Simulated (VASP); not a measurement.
# Nb4GaSe8 (F-43m) in VASP: single point with LDA

Aim: the single point of Nb4GaSe8 with LDA.

All numbers are computed with VASP 6.6.1; they aren't measurements. Logs are shortened: lines on timing, memory, paths and dates and some standing lists are left out, and cuts for length are marked.

### 1 The cell of the first run

Symmetry: F-43m, No. 216, cubic system. Conventional cell: a = 10.279 Å, b = 10.279 Å, c = 10.279 Å, α = 90.00°, β = 90.00°, γ = 90.00°. Within 3.3 Å of Nb (site symmetry 3m) lie 6 Se at 2.51 to 2.73 Å and 3 Nb at 3.00 Å. Within 3.2 Å of Ga (site symmetry -43m) lie 4 Se at 2.41 Å. Within 3.4 Å of Se (site symmetry 3m) lie 3 Nb at 2.51 Å and 3 Se at 3.30 Å. Se (site symmetry 3m) has 1 Ga at 2.41 Å and 3 Nb at 2.73 Å within 3.2 Å.

### 2 Single point, LDA

The input, INCAR:

```
SYSTEM = Nb4GaSe8
ALGO     = Normal         ! electronic algorithm
EDIFF    = 1E-6           ! SCF threshold, eV
ENCUT    = 520            ! plane-wave cutoff, eV
ISIF     = 2              ! what is computed and relaxed
ISMEAR   = 0              ! smearing method
LASPH    = .TRUE.         ! aspherical terms in the spheres
LCHARG   = .FALSE.        ! write CHGCAR
LREAL    = .FALSE.        ! projectors in reciprocal space
LWAVE    = .FALSE.        ! write WAVECAR
NBANDS   = 68             ! bands
NELM     = 100            ! most SCF steps
PREC     = Accurate       ! precision mode
SIGMA    = 0.1            ! smearing width, eV
```

The input, KPOINTS:

```
k-points
0
G
  6 6 6
  0 0 0
```

The input, POSCAR:

```
Nb4GaSe8
1.0
    0.0000000000      5.1396876255      5.1396876255
    5.1396876255      0.0000000000      5.1396876255
    5.1396876255      5.1396876255      0.0000000000
Nb Ga Se
4 1 8
Direct
    0.3967726087      0.3967726087      0.3967726087
    0.8096821740      0.3967726087      0.3967726087
    0.3967726087      0.3967726087      0.8096821740
    0.3967726087      0.8096821740      0.3967726087
    0.0000000000      0.0000000000      0.0000000000
    0.6364678000      0.6364678000      0.6364678000
    0.0905966001      0.6364678000      0.6364678000
    0.6364678000      0.6364678000      0.0905966001
    0.6364678000      0.0905966001      0.6364678000
    0.1350979594      0.1350979594      0.1350979594
    0.5947061218      0.1350979594      0.1350979594
    0.1350979594      0.1350979594      0.5947061218
    0.1350979594      0.5947061218      0.1350979594
```

Potentials or basis: VASP PAW LDA potentials, release 64 (Nb_sv, Ga_d, Se).

The run is started by

```sh
cat potpaw_LDA.64/Nb_sv/POTCAR potpaw_LDA.64/Ga_d/POTCAR potpaw_LDA.64/Se/POTCAR > POTCAR
mpirun -np 1 vasp_std > vasp.out
```

OUTCAR:

```text
SYSTEM = Nb4GaSe8
   EDIFF = 1E-6
   ENCUT = 520
   ISIF = 2
   ISMEAR = 0
   LASPH = .TRUE.
   LREAL = .FALSE.
   NELM = 100
   PREC = Accurate

 ion  position               nearest neighbor table
   1  0.397  0.397  0.397-   7 2.51   8 2.51   9 2.51  11 2.73  12 2.73  13 2.73   2 3.00   3 3.00
                             4 3.00
   2  0.810  0.397  0.397-   8 2.51   9 2.51   6 2.51  12 2.73  13 2.73  10 2.73   1 3.00   3 3.00
                             4 3.00
   3  0.397  0.397  0.810-   6 2.51   7 2.51   9 2.51  11 2.73  13 2.73  10 2.73   1 3.00   2 3.00
                             4 3.00
   4  0.397  0.810  0.397-   7 2.51   8 2.51   6 2.51  11 2.73  12 2.73  10 2.73   1 3.00   2 3.00
                             3 3.00
   5  0.000  0.000  0.000-  10 2.41  11 2.41  12 2.41  13 2.41
   6  0.636  0.636  0.636-   3 2.51   2 2.51   4 2.51
   7  0.091  0.636  0.636-   1 2.51   3 2.51   4 2.51
   8  0.636  0.636  0.091-   1 2.51   2 2.51   4 2.51
   9  0.636  0.091  0.636-   1 2.51   2 2.51   3 2.51
  10  0.135  0.135  0.135-   5 2.41   3 2.73   4 2.73   2 2.73
  11  0.595  0.135  0.135-   5 2.41   4 2.73   3 2.73   1 2.73
  12  0.135  0.135  0.595-   5 2.41   4 2.73   2 2.73   1 2.73
  13  0.135  0.595  0.135-   5 2.41   3 2.73   2 2.73   1 2.73

  LATTYP: Found a face centered cubic cell.
 ALAT       =    10.2793752510

  Lattice vectors:

 A1 = (   0.0000000000,   5.1396876255,   5.1396876255)
 A2 = (   5.1396876255,   0.0000000000,   5.1396876255)
 A3 = (   5.1396876255,   5.1396876255,   0.0000000000)

Analysis of symmetry for initial positions (statically):
=====================================================================
 Subroutine PRICEL returns:
 Original cell was already a primitive cell.

 Routine SETGRP: Setting up the symmetry group for a
 face centered cubic supercell.

 Subroutine GETGRP returns: Found 24 space group operations
 (whereof 24 operations were pure point group operations)
 out of a pool of 48 trial point group operations.

The static configuration has the point symmetry T_d .

Analysis of symmetry for dynamics (positions and initial velocities):
=====================================================================
 Subroutine PRICEL returns:
 Original cell was already a primitive cell.

 Routine SETGRP: Setting up the symmetry group for a
 face centered cubic supercell.

 Subroutine GETGRP returns: Found 24 space group operations
 (whereof 24 operations were pure point group operations)
 out of a pool of 48 trial point group operations.

The dynamic configuration has the point symmetry T_d .

 Subroutine INISYM returns: Found 24 space group operations
 (whereof 24 operations are pure point group operations),
 and found     1 'primitive' translations

----------------------------------------------------------------------------------------

                                     Primitive cell

  volume of cell :     271.5440

  direct lattice vectors                    reciprocal lattice vectors
     0.000000000  5.139687625  5.139687625    -0.097282177  0.097282177  0.097282177
     5.139687625  0.000000000  5.139687625     0.097282177 -0.097282177  0.097282177
     5.139687625  5.139687625  0.000000000     0.097282177  0.097282177 -0.097282177

  length of vectors
     7.268615946  7.268615946  7.268615946     0.168497673  0.168497673  0.168497673

  position of ions in fractional coordinates (direct lattice)
     0.396772609  0.396772609  0.396772609
     0.809682174  0.396772609  0.396772609
     0.396772609  0.396772609  0.809682174
     0.396772609  0.809682174  0.396772609
     0.000000000  0.000000000  0.000000000
     0.636467800  0.636467800  0.636467800
     0.090596600  0.636467800  0.636467800
     0.636467800  0.636467800  0.090596600
     0.636467800  0.090596600  0.636467800
     0.135097959  0.135097959  0.135097959
     0.594706122  0.135097959  0.135097959
     0.135097959  0.135097959  0.594706122
     0.135097959  0.594706122  0.135097959

  ion indices of the primitive-cell ions
   primitive index   ion index
                 1           1
                 2           2
                 3           3
                 4           4
                 5           5
                 6           6
                 7           7
                 8           8
                 9           9
                10          10
                11          11
                12          12
                13          13

----------------------------------------------------------------------------------------

 KPOINTS: k-points

Automatic generation of k-mesh.
 Grid dimensions read from file:
 generate k-points for:    6    6    6

 Generating k-lattice:

  Cartesian coordinates                     Fractional coordinates (reciprocal lattice)
    -0.016213696  0.016213696  0.016213696     0.166666667  0.000000000  0.000000000
     0.016213696 -0.016213696  0.016213696     0.000000000  0.166666667  0.000000000
     0.016213696  0.016213696 -0.016213696     0.000000000  0.000000000  0.166666667

  Length of vectors
     0.028082945  0.028082945  0.028082945

  Shift w.r.t. Gamma in fractional coordinates (k-lattice)
     0.000000000  0.000000000  0.000000000

 Subroutine IBZKPT returns following result:
 ===========================================

 Found     16 irreducible k-points:

 Following reciprocal coordinates:
            Coordinates               Weight
  0.000000  0.000000  0.000000      1.000000
  0.166667  0.000000  0.000000      8.000000
  0.333333  0.000000  0.000000      8.000000
  0.500000  0.000000  0.000000      4.000000
  0.166667  0.166667  0.000000      6.000000
  0.333333  0.166667  0.000000     24.000000
[... 8 lines left out ...]
 -0.333333  0.333333  0.166667     24.000000
 -0.333333  0.500000  0.166667     12.000000
   k-points           NKPTS =     16   k-points in BZ     NKDIM =     16   number of bands    NBANDS=     68
   number of dos      NEDOS =    301   number of ions     NIONS =     13
   total plane-waves  NPLWV = 157464
   dimension x,y,z NGX =    54 NGY =   54 NGZ =   54
   dimension x,y,z NGXF=   108 NGYF=  108 NGZF=  108
   ions per type =               4   1   8
   NGX,Y,Z   is equivalent  to a cutoff of  12.35, 12.35, 12.35 a.u.
   NGXF,Y,Z  is equivalent  to a cutoff of  24.70, 24.70, 24.70 a.u.
 SYSTEM =  Nb4GaSe8
   PREC   = accura    normal or accurate (medium, high low for compatibility)
   ISTART =      0    job   : 0-new  1-cont  2-samecut
   ICHARG =      2    charge: 1-file 2-atom 10-const
   ISPIN  =      1    spin polarized calculation?
   LNONCOLLINEAR =      F non collinear calculations
   LSORBIT =      F    spin-orbit coupling
   LASPH  =      T    aspherical Exc in radial PAW
   ENCUT  =  520.0 eV  38.22 Ry    6.18 a.u.  13.51 13.51 13.51*2*pi/ulx,y,z
   NELM   =    100;   NELMIN=  2; NELMDL= -5     # of ELM steps
   EDIFF  = 0.1E-05   stopping-criterion for ELM
   LREAL  =      F    real-space projection
   EDIFFG = 0.1E-04   stopping-criterion for IOM
   NSW    =      0    number of steps for IOM
   IBRION =     -1    ionic relax: 0-MD 1-quasi-New 2-CG
   NFREE  =      0    steps in history (QN), initial steepest desc. (CG)
   ISIF   =      2    stress and relaxation
   ISYM   =      2    0-nonsym 1-usesym 2-fastsym
   POTIM  = 0.5000    time-step for ionic-motion
   TEBEG  =    0.0;   TEEND  =   0.0 temperature during run
   PSTRESS=    0.0 pullay stress
   NELECT =     113.0000    total number of electrons
   NUPDOWN=      -1.0000    fix difference up-down
   EMIN   =  10.00;   EMAX   =-10.00  energy-range for DOS
   EFERMI =   0.00;   METHOD = LEGACY
   ISMEAR =     0;   SIGMA  =   0.10  broadening in eV -4-tet -1-fermi 0-gaus
   EFERMI_NEDOS =   21; number of points for ismear=-14 and -15
   IALGO  =     38    algorithm
   IMIX   =      4    mixing-type and parameters
     AMIX     =   0.40;   BMIX     =  1.00
     AMIX_MAG =   1.60;   BMIX_MAG =  1.00
  volume/ion in A,a.u.               =      20.89       140.96
  Fermi-wavevector in a.u.,A,eV,Ry     =   1.222234  2.309687 20.325134  1.493855
  Thomas-Fermi vector in A             =   2.357388
   LORBIT       =      0    0 simple, 1 ext, 2 COOP (PROOUT), +10 PAW based schemes
   GGA     = CA    functional components
   LHFCALC =     F    Hartree Fock is set to
   AEXX    =    0.0000 exact exchange contribution
   IVDW    =     0    specifies the selected vdW correction
   LEPSILON=     F    determine dielectric tensor
   LRPA    =     F    only Hartree local field effects (RPA)
 non-spin polarized calculation
 Gauss-broadening in eV      SIGMA  =   0.10
  energy-cutoff  :      520.00
  volume of cell :      271.54
 maximum number of plane-waves:      7391
   NGX = 27   NGY = 27   NGZ = 27

 number of electron     112.9999986 magnetization

 Free energy of the ion-electron system (eV)
  ---------------------------------------------------
  ext. energy  EPLUGINS =         0.00000000
  ---------------------------------------------------
  free energy    TOTEN  =       -93.00602086 eV

  energy without entropy =      -92.97083676  energy(sigma->0) =      -92.98842881

 E-fermi :   6.4874     XC(G=0): -10.7718

 val. band max:        6.4784816631   @ k =   0.3333   0.1667   0.0000
 cond. band min:       6.5335151194   @ k =   0.5000   0.1667   0.0000
 fundamental gap:      0.0550334563
 Fermi energy:         6.4873561476

 k-point     1 :       0.0000    0.0000    0.0000
  band No.  band energies     occupation
      1     -48.4905      2.00000
      2     -48.4239      2.00000
      3     -48.4239      2.00000
      4     -48.4239      2.00000
      5     -25.1526      2.00000
      6     -24.8897      2.00000
[... 60 lines left out ...]
     67       9.5757      0.00000
     68       9.7432      0.00000
[... 1063 lines left out ...]
     67       9.1657      0.00000
     68       9.2828      0.00000

------------------------ aborting loop because EDIFF is reached ----------------------------------------

  FORCE on cell =-STRESS in cart. coord.  units (eV):
  Direction    XX          YY          ZZ          XY          YZ          ZX
  --------------------------------------------------------------------------------------
  -------------------------------------------------------------------------------------
  Total        0.3151083      0.3151083      0.3151083     -0.0000000      0.0000000      0.0000000
  in kB        1.8592178      1.8592178      1.8592178     -0.0000000      0.0000000      0.0000000
  external PRESSURE =       1.8592178 kB  Pullay stress =       0.0000000 kB

 VOLUME and BASIS-vectors are now :
 -----------------------------------------------------------------------------
  energy-cutoff  :      520.00
  volume of cell :      271.54
      direct lattice vectors                 reciprocal lattice vectors
     0.000000000  5.139687625  5.139687625    -0.097282177  0.097282177  0.097282177
     5.139687625  0.000000000  5.139687625     0.097282177 -0.097282177  0.097282177
     5.139687625  5.139687625  0.000000000     0.097282177  0.097282177 -0.097282177

 POSITION                                       TOTAL-FORCE (eV/Angst)
 -----------------------------------------------------------------------------------
      4.07857      4.07857      4.07857        -0.006172     -0.006172     -0.006172
      4.07857      6.20080      6.20080        -0.006172      0.006172      0.006172
      6.20080      6.20080      4.07857         0.006172      0.006172     -0.006172
      6.20080      4.07857      6.20080         0.006172     -0.006172      0.006172
      0.00000      0.00000      0.00000         0.000000      0.000000     -0.000000
      6.54249      6.54249      6.54249         0.015730      0.015730      0.015730
      6.54249      3.73688      3.73688         0.015730     -0.015730     -0.015730
      3.73688      3.73688      6.54249        -0.015730     -0.015730      0.015730
      3.73688      6.54249      3.73688        -0.015730      0.015730     -0.015730
      1.38872      1.38872      1.38872         0.005756      0.005756      0.005756
      1.38872      3.75097      3.75097         0.005756     -0.005756     -0.005756
      3.75097      3.75097      1.38872        -0.005756     -0.005756      0.005756
      3.75097      1.38872      3.75097        -0.005756      0.005756     -0.005756
 -----------------------------------------------------------------------------------
    total drift:                               -0.000002     -0.000002     -0.000002

  FREE ENERGIE OF THE ION-ELECTRON SYSTEM (eV)
  ---------------------------------------------------
  free  energy   TOTEN  =       -93.0060208555 eV

  energy  without entropy=      -92.9708367646  energy(sigma->0) =      -92.98842881
```

Run time: 12 min. Hardware: 1 thread of AMD EPYC 7R13, shared host; peak memory 0.43 GiB.

Results:

```
Free energy            : -93.0060 eV
Pressure               : 0.2 GPa
Largest force          : 0.027 eV/Å
Band gap on the k mesh : zero (an odd number of electrons rules out a gap without spin polarisation)
```

Forces on the atoms (eV/Å):
```
Nb  -0.006 -0.006 -0.006
Nb  -0.006  0.006  0.006
Nb   0.006  0.006 -0.006
Nb   0.006 -0.006  0.006
Ga   0.000  0.000  0.000
Se   0.016  0.016  0.016
Se   0.016 -0.016 -0.016
Se  -0.016 -0.016  0.016
Se  -0.016  0.016 -0.016
Se   0.006  0.006  0.006
Se   0.006 -0.006 -0.006
Se  -0.006 -0.006  0.006
Se  -0.006  0.006 -0.006
```

Levels at points of the mesh, in eV from the Fermi level:
| k point | band 54 | band 55 | band 56 | band 57 | band 58 | band 59 | band 60 | band 61 |
| --- | --- | --- | --- | --- | --- | --- | --- | --- |
| (0.00, 0.00, 0.00) | -0.96 | -0.96 | -0.96 | 0.07 | 0.07 | 0.07 | 0.77 | 2.24 |
| (0.50, 0.00, 0.00) | -1.55 | -0.69 | -0.69 | 0.14 | 0.19 | 0.19 | 0.94 | 1.96 |
| (0.50, 0.50, 0.00) | -1.51 | -0.51 | -0.47 | -0.29 | 0.36 | 0.36 | 1.36 | 1.81 |
